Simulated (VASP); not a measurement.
Input of a VASP 6.6.1 run:

File INCAR:

```
SYSTEM = Mg2S
PREC = Accurate
ENCUT = 520
EDIFF = 1E-6
ISMEAR = 0
SIGMA = 0.1
LREAL = .False.
LASPH = .True.
NELM = 80
ALGO = Normal
ISIF = 2
LWAVE = .False.
LCHARG = .True.
GGA = PE
LELF = .True.
LVHAR = .True.
NBANDS = 19
```

The input KPOINTS:

```
Automatic mesh
0
Gamma
  12 12 4
  0 0 0
```

File POSCAR:

```
Mg2S
1.0
    3.6213302845      0.0000000000      0.0000000000
   -1.8106651422      3.1361640218      0.0000000000
    0.0000000000      0.0000000000     11.1048815528
Mg S
4 2
Direct
    0.0000000000      0.0000000000      0.0000000000
    0.6666666667      0.3333333333      0.2756914339
    0.3333333333      0.6666666667      0.7243085661
    0.0000000000      0.0000000000      0.5000000000
    0.6666666667      0.3333333333      0.8621828588
    0.3333333333      0.6666666667      0.1378171412
```

Potentials or basis: VASP PAW PBE potentials, release 64 (Mg, S).

The run is started by

```sh
$ cat potpaw_PBE.64/Mg/POTCAR potpaw_PBE.64/S/POTCAR > POTCAR
$ mpirun -np 1 vasp_std > vasp.out
```

Question: Predict the pressure.

Answer: -0.2 GPa.

Question: What does it give for the largest force?

Answer: 0.006 eV/Å.

Forces in eV/Å, atoms in the order of the input:
```
Mg   0.000  0.000  0.000
Mg   0.000  0.000 -0.006
Mg   0.000  0.000  0.006
Mg   0.000  0.000  0.000
S    0.000  0.000  0.003
S    0.000  0.000 -0.003
```

Run time: the PBE single point behind this (6 atoms in its input) needed 92 s of wall time on one MPI rank of Intel Xeon 6975P-C (Granite Rapids). The host was shared with other jobs, which can slow a run.
